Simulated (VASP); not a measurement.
# PtSe2 (P-3m1) in VASP: further runs

The runs below take PtSe2 through single point, with PBE.

All numbers are computed with VASP 6.6.1; they aren't measurements. Logs are shortened: lines on timing, memory, paths and dates and some standing lists are left out, and cuts for length are marked.

## Step 1: The cell of the first run

It takes space group P-3m1 (No. 164, trigonal). Conventional cell: a = 3.729 Å, b = 3.729 Å, c = 5.277 Å, α = 90.00°, β = 90.00°, γ = 120.00°. Within 3.3 Å of Pt (site symmetry -3m) lie 6 Se at 2.51 Å. Se (site symmetry 3m) has 3 Pt at 2.51 Å and 6 Se at 3.37 to 3.44 Å within 3.5 Å.

## Step 2: Single point, PBE

Input file INCAR:

```
SYSTEM = PtSe2
PREC = Accurate
ENCUT = 500
EDIFF = 1E-6
ISMEAR = -1
SIGMA = 0.02
LREAL = .False.
LASPH = .True.
NELM = 120
ALGO = Normal
ISIF = 2
LWAVE = .False.
LCHARG = .True.
GGA = PE
LELF = .True.
LVHAR = .True.
NBANDS = 18
GGA_COMPAT = .False.
```

Input file KPOINTS:

```
Automatic mesh
0
Gamma
  6 6 4
  0 0 0.5
```

Input file POSCAR:

```
PtSe2
1.0
    3.7286599650      0.0000000000      0.0000000000
   -1.8643299825      3.2291142518      0.0000000000
    0.0000000000      0.0000000000      5.2770333951
Pt Se
1 2
Direct
    0.0000000000      0.0000000000      0.0000000000
    0.3333333333      0.6666666667      0.2462223074
    0.6666666667      0.3333333333      0.7537776926
```

Potentials or basis: VASP PAW PBE potentials, release 64 (Pt, Se).

On the command line:

```sh
$ cat potpaw_PBE.64/Pt/POTCAR potpaw_PBE.64/Se/POTCAR > POTCAR
$ mpirun -np 1 vasp_std > vasp.out
```

OUTCAR:

```text
SYSTEM = PtSe2
   PREC = Accurate
   ENCUT = 500
   EDIFF = 1E-6
   ISMEAR = -1
   LREAL = .False.
   LASPH = .True.
   NELM = 120
   ISIF = 2
   GGA = PE

 ion  position               nearest neighbor table
   1  0.000  0.000  0.000-   2 2.51   3 2.51   3 2.51   2 2.51   3 2.51   2 2.51
   2  0.333  0.667  0.246-   1 2.51   1 2.51   1 2.51
   3  0.667  0.333  0.754-   1 2.51   1 2.51   1 2.51

  LATTYP: Found a hexagonal cell.
 ALAT       =     3.7286599650
 C/A-ratio  =     1.4152627069

  Lattice vectors:

 A1 = (   3.7286599650,   0.0000000000,   0.0000000000)
 A2 = (  -1.8643299825,   3.2291142518,   0.0000000000)
 A3 = (   0.0000000000,   0.0000000000,   5.2770333951)

Analysis of symmetry for initial positions (statically):
=====================================================================
 Subroutine PRICEL returns:
 Original cell was already a primitive cell.

 Routine SETGRP: Setting up the symmetry group for a
 hexagonal supercell.

 Subroutine GETGRP returns: Found 12 space group operations
 (whereof 12 operations were pure point group operations)
 out of a pool of 24 trial point group operations.

The static configuration has the point symmetry D_3d.

Analysis of symmetry for dynamics (positions and initial velocities):
=====================================================================
 Subroutine PRICEL returns:
 Original cell was already a primitive cell.

 Routine SETGRP: Setting up the symmetry group for a
 hexagonal supercell.

 Subroutine GETGRP returns: Found 12 space group operations
 (whereof 12 operations were pure point group operations)
 out of a pool of 24 trial point group operations.

The dynamic configuration has the point symmetry D_3d.

 Subroutine INISYM returns: Found 12 space group operations
 (whereof 12 operations are pure point group operations),
 and found     1 'primitive' translations

----------------------------------------------------------------------------------------

                                     Primitive cell

  volume of cell :      63.5369

  direct lattice vectors                    reciprocal lattice vectors
     3.728659965  0.000000000  0.000000000     0.268192865  0.154841223  0.000000000
    -1.864329982  3.229114252  0.000000000     0.000000000  0.309682446  0.000000000
     0.000000000  0.000000000  5.277033395     0.000000000  0.000000000  0.189500412

  length of vectors
     3.728659965  3.728659965  5.277033395     0.309682446  0.309682446  0.189500412

  position of ions in fractional coordinates (direct lattice)
     0.000000000  0.000000000  0.000000000
     0.333333333  0.666666667  0.246222307
     0.666666667  0.333333333  0.753777693

  ion indices of the primitive-cell ions
   primitive index   ion index
                 1           1
                 2           2
                 3           3

----------------------------------------------------------------------------------------

 KPOINTS: Automatic mesh

Automatic generation of k-mesh.
 Grid dimensions read from file:
 generate k-points for:    6    6    4

 Generating k-lattice:

  Cartesian coordinates                     Fractional coordinates (reciprocal lattice)
     0.044698811  0.025806871  0.000000000     0.166666667  0.000000000  0.000000000
     0.000000000  0.051613741  0.000000000     0.000000000  0.166666667  0.000000000
     0.000000000  0.000000000  0.047375103     0.000000000  0.000000000  0.250000000

  Length of vectors
     0.051613741  0.051613741  0.047375103

  Shift w.r.t. Gamma in fractional coordinates (k-lattice)
     0.000000000  0.000000000  0.500000000

 Subroutine IBZKPT returns following result:
 ===========================================

 Found     20 irreducible k-points:

 Following reciprocal coordinates:
            Coordinates               Weight
  0.000000  0.000000  0.125000      2.000000
  0.166667  0.000000  0.125000      6.000000
  0.000000  0.166667  0.125000      6.000000
  0.333333  0.000000  0.125000      6.000000
  0.000000  0.333333  0.125000      6.000000
  0.500000  0.000000  0.125000      6.000000
[... 12 lines left out ...]
 -0.166667  0.500000  0.375000     12.000000
  0.333333  0.333333  0.375000      4.000000
   k-points           NKPTS =     20   k-points in BZ     NKDIM =     20   number of bands    NBANDS=     18
   number of dos      NEDOS =    301   number of ions     NIONS =      3
   total plane-waves  NPLWV =  31360
   dimension x,y,z NGX =    28 NGY =   28 NGZ =   40
   dimension x,y,z NGXF=    56 NGYF=   56 NGZF=   80
   ions per type =               1   2
   NGX,Y,Z   is equivalent  to a cutoff of  12.48, 12.48, 12.60 a.u.
   NGXF,Y,Z  is equivalent  to a cutoff of  24.97, 24.97, 25.20 a.u.
 SYSTEM =  PtSe2
   PREC   = accura    normal or accurate (medium, high low for compatibility)
   ISTART =      0    job   : 0-new  1-cont  2-samecut
   ICHARG =      2    charge: 1-file 2-atom 10-const
   ISPIN  =      1    spin polarized calculation?
   LNONCOLLINEAR =      F non collinear calculations
   LSORBIT =      F    spin-orbit coupling
   LASPH  =      T    aspherical Exc in radial PAW
   ENCUT  =  500.0 eV  36.75 Ry    6.06 a.u.   6.80  6.80  9.62*2*pi/ulx,y,z
   NELM   =    120;   NELMIN=  2; NELMDL= -5     # of ELM steps
   EDIFF  = 0.1E-05   stopping-criterion for ELM
   LREAL  =      F    real-space projection
   EDIFFG = 0.1E-04   stopping-criterion for IOM
   NSW    =      0    number of steps for IOM
   IBRION =     -1    ionic relax: 0-MD 1-quasi-New 2-CG
   NFREE  =      0    steps in history (QN), initial steepest desc. (CG)
   ISIF   =      2    stress and relaxation
   ISYM   =      2    0-nonsym 1-usesym 2-fastsym
   POTIM  = 0.5000    time-step for ionic-motion
   TEBEG  =    0.0;   TEEND  =   0.0 temperature during run
   PSTRESS=    0.0 pullay stress
   NELECT =      22.0000    total number of electrons
   NUPDOWN=      -1.0000    fix difference up-down
   EMIN   =  10.00;   EMAX   =-10.00  energy-range for DOS
   EFERMI =   0.00;   METHOD = LEGACY
   ISMEAR =    -1;   SIGMA  =   0.02  broadening in eV -4-tet -1-fermi 0-gaus
   EFERMI_NEDOS =   21; number of points for ismear=-14 and -15
   IALGO  =     38    algorithm
   IMIX   =      4    mixing-type and parameters
     AMIX     =   0.40;   BMIX     =  1.00
     AMIX_MAG =   1.60;   BMIX_MAG =  1.00
  volume/ion in A,a.u.               =      21.18       142.92
  Fermi-wavevector in a.u.,A,eV,Ry     =   1.149583  2.172397 17.980662  1.321541
  Thomas-Fermi vector in A             =   2.286252
   LORBIT       =      0    0 simple, 1 ext, 2 COOP (PROOUT), +10 PAW based schemes
   GGA     = PE    functional components
   LHFCALC =     F    Hartree Fock is set to
   AEXX    =    0.0000 exact exchange contribution
   IVDW    =     0    specifies the selected vdW correction
   LEPSILON=     F    determine dielectric tensor
   LRPA    =     F    only Hartree local field effects (RPA)
 non-spin polarized calculation
  energy-cutoff  :      500.00
  volume of cell :       63.54
 maximum number of plane-waves:      1623
 NGX is ok and might be reduce to    28

 number of electron      21.9999999 magnetization

 Free energy of the ion-electron system (eV)
  ---------------------------------------------------
  ext. energy  EPLUGINS =         0.00000000
  ---------------------------------------------------
  free energy    TOTEN  =       -14.24283648 eV

  energy without entropy =      -14.24268663  energy(sigma->0) =      -14.24276156

 E-fermi :   6.0168     XC(G=0): -10.3837

 val. band max:        5.9177479019   @ k =   0.0000   0.1667   0.1250
 cond. band min:       6.1300570322   @ k =  -0.1667   0.5000   0.1250
 fundamental gap:      0.2123091303
 Fermi energy:         6.0168069197

 k-point     1 :       0.0000    0.0000    0.1250
  band No.  band energies     occupation
      1      -9.3658      2.00000
      2      -7.0535      2.00000
      3      -0.7753      2.00000
      4      -0.2356      2.00000
      5      -0.2356      2.00000
      6       2.0768      2.00000
[... 10 lines left out ...]
     17      13.3165      0.00000
     18      17.2158      0.00000

 k-point     2 :       0.1667    0.0000    0.1250
  band No.  band energies     occupation
      1      -9.0698      2.00000
      2      -7.1311      2.00000
      3      -0.5086      2.00000
      4      -0.0483      2.00000
      5      -0.0395      2.00000
      6       1.6346      2.00000
[... 10 lines left out ...]
     17      13.8476      0.00000
     18      14.7600      0.00000

 k-point     3 :       0.0000    0.1667    0.1250
  band No.  band energies     occupation
      1      -9.0761      2.00000
      2      -7.1136      2.00000
      3      -0.6339      2.00000
      4      -0.0814      2.00000
      5       0.0776      2.00000
      6       1.5255      2.00000
[... 10 lines left out ...]
     17      14.5660      0.00000
     18      14.6121      0.00000

 k-point     4 :       0.3333    0.0000    0.1250
  band No.  band energies     occupation
      1      -8.3146      2.00000
      2      -7.3521      2.00000
      3      -0.2917      2.00000
      4       0.2644      2.00000
      5       0.4156      2.00000
      6       0.8294      2.00000
[... 291 lines left out ...]
      4      -0.0675      2.00000
      5       0.6588      2.00000
      6       1.2003      2.00000
[... 10 lines left out ...]
     17      14.4287      0.00000
     18      14.9853      0.00000

 k-point    19 :      -0.1667    0.5000    0.3750
  band No.  band energies     occupation
      1      -7.8005      2.00000
      2      -7.4454      2.00000
      3      -0.9459      2.00000
      4      -0.1726      2.00000
      5       0.5339      2.00000
      6       1.4887      2.00000
[... 10 lines left out ...]
     17      14.5671      0.00000
     18      15.6849      0.00000

 k-point    20 :       0.3333    0.3333    0.3750
  band No.  band energies     occupation
      1      -7.5181      2.00000
      2      -7.5181      2.00000
      3      -0.2709      2.00000
      4      -0.1729      2.00000
      5      -0.1729      2.00000
      6       1.5194      2.00000
[... 10 lines left out ...]
     17      13.6402      0.00000
     18      15.8696      0.00000

------------------------ aborting loop because EDIFF is reached ----------------------------------------

  FORCE on cell =-STRESS in cart. coord.  units (eV):
  Direction    XX          YY          ZZ          XY          YZ          ZX
  --------------------------------------------------------------------------------------
  -------------------------------------------------------------------------------------
  Total        1.6902525      1.6902525      1.0940958      0.0000000     -0.0000000      0.0000000
  in kB       42.6222271     42.6222271     27.5892510      0.0000000     -0.0000000      0.0000000
  external PRESSURE =      37.6112351 kB  Pullay stress =       0.0000000 kB

 VOLUME and BASIS-vectors are now :
 -----------------------------------------------------------------------------
  energy-cutoff  :      500.00
  volume of cell :       63.54
      direct lattice vectors                 reciprocal lattice vectors
     3.728659965  0.000000000  0.000000000     0.268192865  0.154841223  0.000000000
    -1.864329982  3.229114252  0.000000000     0.000000000  0.309682446  0.000000000
     0.000000000  0.000000000  5.277033395     0.000000000  0.000000000  0.189500412

 POSITION                                       TOTAL-FORCE (eV/Angst)
 -----------------------------------------------------------------------------------
      0.00000      0.00000      0.00000        -0.000000      0.000000      0.000000
     -0.00000      2.15274      1.29932         0.000000      0.000000      0.161796
      1.86433      1.07637      3.97771        -0.000000     -0.000000     -0.161796
 -----------------------------------------------------------------------------------
    total drift:                               -0.000000     -0.000000      0.000000

  FREE ENERGIE OF THE ION-ELECTRON SYSTEM (eV)
  ---------------------------------------------------
  free  energy   TOTEN  =       -14.2428364846 eV

  energy  without entropy=      -14.2426866326  energy(sigma->0) =      -14.24276156
```

Run time: 22 s. Hardware: 1 thread of Intel Xeon 8481C, shared host; peak memory 0.19 GiB.

Results:

| Item | Value |
| --- | --- |
| Free energy | -14.2428 eV |
| Pressure | 3.8 GPa |
| Largest force | 0.162 eV/Å |
| Band gap on the k mesh | 0.21 eV (least direct gap 0.94 eV) |

Forces on the atoms (eV/Å):
```
Pt   0.000  0.000  0.000
Se   0.000  0.000  0.162
Se   0.000  0.000 -0.162
```

Stress tensor (GPa, compression positive):
```
4.26 0.00 0.00
0.00 4.26 0.00
0.00 0.00 2.76
```

Levels at points of the mesh, in eV from the valence-band top:
```
           k point  band 9  band 10  band 11  band 12  band 13  band 14
(0.00, 0.00, 0.12)   -0.98    -0.98    -0.07     1.70     1.70     4.02
```

Caveat: the cell stands under pressure; spin-orbit coupling is left out, which moves the levels of the heavy elements; a shifted mesh leaves out Γ, where band edges can lie.

(Part 1 of 2 ends here.)

The gap in the log of VASP goes by the Fermi energy; the results here count the filled bands.